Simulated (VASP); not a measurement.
# PtS2 in VASP: further runs

The runs below take PtS2 through single point, with PBE+D3(BJ), PBEsol+D3(BJ), PBE+D3(BJ)+U.

All numbers are computed with VASP 6.6.1; they aren't measurements. Logs are shortened: lines on timing, memory, paths and dates and some standing lists are left out, and cuts for length are marked.

## (1) The cell of the first run

The cell holds a slab with vacuum, 3 atoms: a = 3.280 Å, b = 3.280 Å, c = 32.000 Å, α = 90.00°, β = 90.00°, γ = 120.00°.

## (2) Single point, PBE+D3(BJ)

File INCAR:

```
SYSTEM = PtS2
  ALGO = Normal
  DIPOL = 0.5 0.5 0.500
  EDIFF = 1E-6
  ENCUT = 400
  GGA = PE
  GGA_COMPAT = .False.
  IDIPOL = 3
  ISIF = 2
  ISMEAR = 0
  IVDW = 12
  LASPH = .True.
  LCHARG = .True.
  LDIPOL = .True.
  LELF = .True.
  LREAL = .False.
  LVACPOTAV = .True.
  LVHAR = .True.
  LWAVE = .False.
  NBANDS = 18
  NELM = 120
  NELMDL = -8
  PREC = Accurate
  SIGMA = 0.1
```

File KPOINTS:

```
k-points
0
Gamma
  6 6 1
  0 0 0
```

File POSCAR:

```
PtS2
1.0
    3.2804505600      0.0000000000      0.0000000000
   -1.6402252800      2.8409535208      0.0000000000
    0.0000000000      0.0000000000     32.0000000000
Pt S
1 2
Direct
    0.0000000000      0.0000000000      0.5000000000
    0.3333333333      0.6666666667      0.5434742254
    0.6666666667      0.3333333333      0.4565257746
```

Potentials or basis: VASP PAW PBE potentials, release 64 (Pt, S).

Run with:

```console
$ cat potpaw_PBE.64/Pt/POTCAR potpaw_PBE.64/S/POTCAR > POTCAR
$ mpirun -np 1 vasp_std > vasp.out
```

OUTCAR:

```text
SYSTEM = PtS2
   EDIFF = 1E-6
   ENCUT = 400
   GGA = PE
   ISIF = 2
   ISMEAR = 0
   IVDW = 12
   LASPH = .True.
   LREAL = .False.
   NELM = 120
   NELMDL = -8
   PREC = Accurate
 IVDW          = 12

 ion  position               nearest neighbor table
   1  0.000  0.000  0.500-   2 2.35   3 2.35   2 2.35   3 2.35   3 2.35   2 2.35
   2  0.333  0.667  0.543-   1 2.35   1 2.35   1 2.35
   3  0.667  0.333  0.457-   1 2.35   1 2.35   1 2.35

  LATTYP: Found a hexagonal cell.
 ALAT       =     3.2804505600
 C/A-ratio  =     9.7547575904

  Lattice vectors:

 A1 = (   3.2804505600,   0.0000000000,   0.0000000000)
 A2 = (  -1.6402252800,   2.8409535208,   0.0000000000)
 A3 = (   0.0000000000,   0.0000000000,  32.0000000000)

Analysis of symmetry for initial positions (statically):
=====================================================================
 Subroutine PRICEL returns:
 Original cell was already a primitive cell.

 Routine SETGRP: Setting up the symmetry group for a
 hexagonal supercell.

 Subroutine GETGRP returns: Found 12 space group operations
 (whereof 12 operations were pure point group operations)
 out of a pool of 24 trial point group operations.

The static configuration has the point symmetry D_3d.

Analysis of symmetry for dynamics (positions and initial velocities):
=====================================================================
 Subroutine PRICEL returns:
 Original cell was already a primitive cell.

 Routine SETGRP: Setting up the symmetry group for a
 hexagonal supercell.

 Subroutine GETGRP returns: Found 12 space group operations
 (whereof 12 operations were pure point group operations)
 out of a pool of 24 trial point group operations.

The dynamic configuration has the point symmetry D_3d.

 Subroutine INISYM returns: Found 12 space group operations
 (whereof 12 operations are pure point group operations),
 and found     1 'primitive' translations

----------------------------------------------------------------------------------------

                                     Primitive cell

  volume of cell :     298.2274

  direct lattice vectors                    reciprocal lattice vectors
     3.280450560  0.000000000  0.000000000     0.304836175  0.175997248  0.000000000
    -1.640225280  2.840953521  0.000000000     0.000000000  0.351994495  0.000000000
     0.000000000  0.000000000 32.000000000     0.000000000  0.000000000  0.031250000

  length of vectors
     3.280450560  3.280450560 32.000000000     0.351994495  0.351994495  0.031250000

  position of ions in fractional coordinates (direct lattice)
     0.000000000  0.000000000  0.500000000
     0.333333333  0.666666667  0.543474225
     0.666666667  0.333333333  0.456525775

  ion indices of the primitive-cell ions
   primitive index   ion index
                 1           1
                 2           2
                 3           3

----------------------------------------------------------------------------------------

 KPOINTS: k-points

Automatic generation of k-mesh.
 Grid dimensions read from file:
 generate k-points for:    6    6    1

 Generating k-lattice:

  Cartesian coordinates                     Fractional coordinates (reciprocal lattice)
     0.050806029  0.029332875  0.000000000     0.166666667 -0.000000000  0.000000000
     0.000000000  0.058665749  0.000000000     0.000000000  0.166666667  0.000000000
     0.000000000  0.000000000  0.031250000     0.000000000  0.000000000  1.000000000

  Length of vectors
     0.058665749  0.058665749  0.031250000

  Shift w.r.t. Gamma in fractional coordinates (k-lattice)
     0.000000000  0.000000000  0.000000000

 Subroutine IBZKPT returns following result:
 ===========================================

 Found      7 irreducible k-points:

 Following reciprocal coordinates:
            Coordinates               Weight
  0.000000  0.000000  0.000000      1.000000
  0.166667 -0.000000  0.000000      6.000000
  0.333333 -0.000000  0.000000      6.000000
  0.500000 -0.000000  0.000000      3.000000
  0.166667  0.166667  0.000000      6.000000
  0.333333  0.166667  0.000000     12.000000
  0.333333  0.333333  0.000000      2.000000
   k-points           NKPTS =      7   k-points in BZ     NKDIM =      7   number of bands    NBANDS=     18
   number of dos      NEDOS =    301   number of ions     NIONS =      3
   total plane-waves  NPLWV = 120960
   dimension x,y,z NGX =    24 NGY =   24 NGZ =  210
   dimension x,y,z NGXF=    48 NGYF=   48 NGZF=  420
   ions per type =               1   2
   NGX,Y,Z   is equivalent  to a cutoff of  12.16, 12.16, 10.91 a.u.
   NGXF,Y,Z  is equivalent  to a cutoff of  24.33, 24.33, 21.82 a.u.
 SYSTEM =  PtS2
   PREC   = accura    normal or accurate (medium, high low for compatibility)
   ISTART =      0    job   : 0-new  1-cont  2-samecut
   ICHARG =      2    charge: 1-file 2-atom 10-const
   ISPIN  =      1    spin polarized calculation?
   LNONCOLLINEAR =      F non collinear calculations
   LSORBIT =      F    spin-orbit coupling
   LASPH  =      T    aspherical Exc in radial PAW
   ENCUT  =  400.0 eV  29.40 Ry    5.42 a.u.   5.35  5.35 52.18*2*pi/ulx,y,z
   NELM   =    120;   NELMIN=  2; NELMDL= -8     # of ELM steps
   EDIFF  = 0.1E-05   stopping-criterion for ELM
   LREAL  =      F    real-space projection
   EDIFFG = 0.1E-04   stopping-criterion for IOM
   NSW    =      0    number of steps for IOM
   IBRION =     -1    ionic relax: 0-MD 1-quasi-New 2-CG
   NFREE  =      0    steps in history (QN), initial steepest desc. (CG)
   ISIF   =      2    stress and relaxation
   ISYM   =      2    0-nonsym 1-usesym 2-fastsym
   POTIM  = 0.5000    time-step for ionic-motion
   TEBEG  =    0.0;   TEEND  =   0.0 temperature during run
   PSTRESS=    0.0 pullay stress
   NELECT =      22.0000    total number of electrons
   NUPDOWN=      -1.0000    fix difference up-down
   EMIN   =  10.00;   EMAX   =-10.00  energy-range for DOS
   EFERMI =   0.00;   METHOD = LEGACY
   ISMEAR =     0;   SIGMA  =   0.10  broadening in eV -4-tet -1-fermi 0-gaus
   EFERMI_NEDOS =   21; number of points for ismear=-14 and -15
   IALGO  =     38    algorithm
   IMIX   =      4    mixing-type and parameters
     AMIX     =   0.40;   BMIX     =  1.00
     AMIX_MAG =   1.60;   BMIX_MAG =  1.00
  volume/ion in A,a.u.               =      99.41       670.85
  Fermi-wavevector in a.u.,A,eV,Ry     =   0.686594  1.297474  6.413936  0.471411
  Thomas-Fermi vector in A             =   1.766867
   LORBIT       =      0    0 simple, 1 ext, 2 COOP (PROOUT), +10 PAW based schemes
   GGA     = PE    functional components
   LHFCALC =     F    Hartree Fock is set to
   AEXX    =    0.0000 exact exchange contribution
   IVDW    =    12    specifies the selected vdW correction
   LEPSILON=     F    determine dielectric tensor
   LRPA    =     F    only Hartree local field effects (RPA)
 non-spin polarized calculation
 Gauss-broadening in eV      SIGMA  =   0.10
  energy-cutoff  :      400.00
  volume of cell :      298.23
 maximum number of plane-waves:      5469
 NGX is ok and might be reduce to    24
   NGX = 11   NGY = 11   NGZ =105

 number of electron      21.9999995 magnetization

 dipolmoment           0.000000      0.000000      0.000000 electrons x Angstroem

 Free energy of the ion-electron system (eV)
  ---------------------------------------------------
  ext. energy  EPLUGINS =         0.00000000
  ---------------------------------------------------
  free energy    TOTEN  =       -14.90997885 eV

  energy without entropy =      -14.90997885  energy(sigma->0) =      -14.90997885

 E-fermi :  -3.1200     XC(G=0):  -2.3133

 val. band max:       -3.6008372376   @ k =   0.1667  -0.0000   0.0000
 cond. band min:      -2.0315564324   @ k =   0.1667   0.1667   0.0000
 fundamental gap:      1.5692808052
 Fermi energy:        -3.1199715112

 k-point     1 :       0.0000    0.0000    0.0000
  band No.  band energies     occupation
      1     -18.5418      2.00000
      2     -16.5911      2.00000
      3     -10.2018      2.00000
      4      -9.3869      2.00000
      5      -9.3869      2.00000
      6      -7.0357      2.00000
[... 10 lines left out ...]
     17       2.4726      0.00000
     18       2.7010      0.00000

 k-point     2 :       0.1667   -0.0000    0.0000
  band No.  band energies     occupation
      1     -18.1184      2.00000
      2     -16.5460      2.00000
      3      -9.8108      2.00000
      4      -9.5732      2.00000
      5      -9.2030      2.00000
      6      -7.7138      2.00000
[... 10 lines left out ...]
     17       3.0314      0.00000
     18       3.2797      0.00000

 k-point     3 :       0.3333   -0.0000    0.0000
  band No.  band energies     occupation
      1     -17.1214      2.00000
      2     -16.4017      2.00000
      3     -10.0312      2.00000
      4      -9.2767      2.00000
      5      -9.1053      2.00000
      6      -8.5852      2.00000
[... 10 lines left out ...]
     17       3.8382      0.00000
     18       4.3361      0.00000

 k-point     4 :       0.5000   -0.0000    0.0000
  band No.  band energies     occupation
      1     -16.7213      2.00000
      2     -16.0111      2.00000
      3     -11.0263      2.00000
      4      -9.1874      2.00000
      5      -8.8289      2.00000
      6      -8.4344      2.00000
[... 10 lines left out ...]
     17       5.3693      0.00000
     18       5.8117      0.00000

 k-point     5 :       0.1667    0.1667    0.0000
  band No.  band energies     occupation
      1     -17.3772      2.00000
      2     -16.4753      2.00000
      3      -9.6828      2.00000
      4      -9.3963      2.00000
      5      -9.0281      2.00000
      6      -8.0874      2.00000
[... 10 lines left out ...]
     17       3.8229      0.00000
     18       4.0123      0.00000

 k-point     6 :       0.3333    0.1667    0.0000
  band No.  band energies     occupation
      1     -16.5783      2.00000
      2     -16.2203      2.00000
      3     -10.4145      2.00000
      4      -9.5352      2.00000
      5      -8.7501      2.00000
      6      -8.1221      2.00000
[... 10 lines left out ...]
     17       5.1646      0.00000
     18       5.7890      0.00000

 k-point     7 :       0.3333    0.3333    0.0000
  band No.  band energies     occupation
      1     -16.2062      2.00000
      2     -16.2062      2.00000
      3      -9.7323      2.00000
      4      -9.6718      2.00000
      5      -9.6718      2.00000
      6      -7.8077      2.00000
[... 10 lines left out ...]
     17       5.7672      0.00000
     18       6.8880      0.00000

------------------------ aborting loop because EDIFF is reached ----------------------------------------

 vacuum level on the upper side and lower side of the slab       (xc-potential included)        -0.181        -0.181

 Edisp (eV)   -0.94394

 E8    (eV) :    -0.4056

  FORCE on cell =-STRESS in cart. coord.  units (eV):
  Direction    XX          YY          ZZ          XY          YZ          ZX
  --------------------------------------------------------------------------------------
  -------------------------------------------------------------------------------------
  Total       5.71301     5.71301     0.30863     0.00000     0.00000    -0.00000
  in kB      30.69221    30.69221     1.65805     0.00000     0.00000    -0.00000
  external pressure =       21.01 kB  Pullay stress =        0.00 kB

 VOLUME and BASIS-vectors are now :
 -----------------------------------------------------------------------------
  energy-cutoff  :      400.00
  volume of cell :      298.23
      direct lattice vectors                 reciprocal lattice vectors
     3.280450560  0.000000000  0.000000000     0.304836175  0.175997248  0.000000000
    -1.640225280  2.840953521  0.000000000     0.000000000  0.351994495  0.000000000
     0.000000000  0.000000000 32.000000000     0.000000000  0.000000000  0.031250000

 POSITION                                       TOTAL-FORCE (eV/Angst)
 -----------------------------------------------------------------------------------
      0.00000      0.00000     16.00000         0.000000     -0.000000      0.000000
     -0.00000      1.89397     17.39118         0.000000     -0.000000      0.115802
      1.64023      0.94698     14.60882        -0.000000      0.000000     -0.115802
 -----------------------------------------------------------------------------------
    total drift:                               -0.000000      0.000000     -0.000000

  FREE ENERGIE OF THE ION-ELECTRON SYSTEM (eV)
  ---------------------------------------------------
  free  energy   TOTEN  =       -15.8539198092 eV

  energy  without entropy=      -15.8539198092  energy(sigma->0) =      -15.85391981

 vacuum level on the upper side and lower side of the slab         2.231         2.231
```

It took 48 s on 1 thread of Intel Xeon Platinum 8488C (Sapphire Rapids), shared host; peak memory 0.33 GiB.

Results:

```
Free energy                            : -15.8539 eV
Largest force                          : 0.116 eV/Å
Band gap on the k mesh                 : 1.57 eV, indirect (least direct gap 1.78 eV)
Dispersion energy per atom             : -0.315 eV
Ionisation potential of the upper face : 5.83 eV
```

Forces on the atoms (eV/Å):
```
Pt   0.000  0.000  0.000
S    0.000  0.000  0.116
S    0.000  0.000 -0.116
```

Levels at points of the mesh, in eV from the valence-band top:
| k point | band 9 | band 10 | band 11 | band 12 | band 13 | band 14 |
| --- | --- | --- | --- | --- | --- | --- |
| (0.00, 0.00, 0.00) | -1.81 | -0.08 | -0.08 | 3.06 | 3.06 | 5.04 |
| (0.50, 0.00, 0.00) | -2.19 | -1.77 | -1.49 | 2.76 | 2.91 | 5.07 |

Caveat: spin-orbit coupling is left out, which moves the levels of the heavy elements.

(Continued in part 2 of 2.)
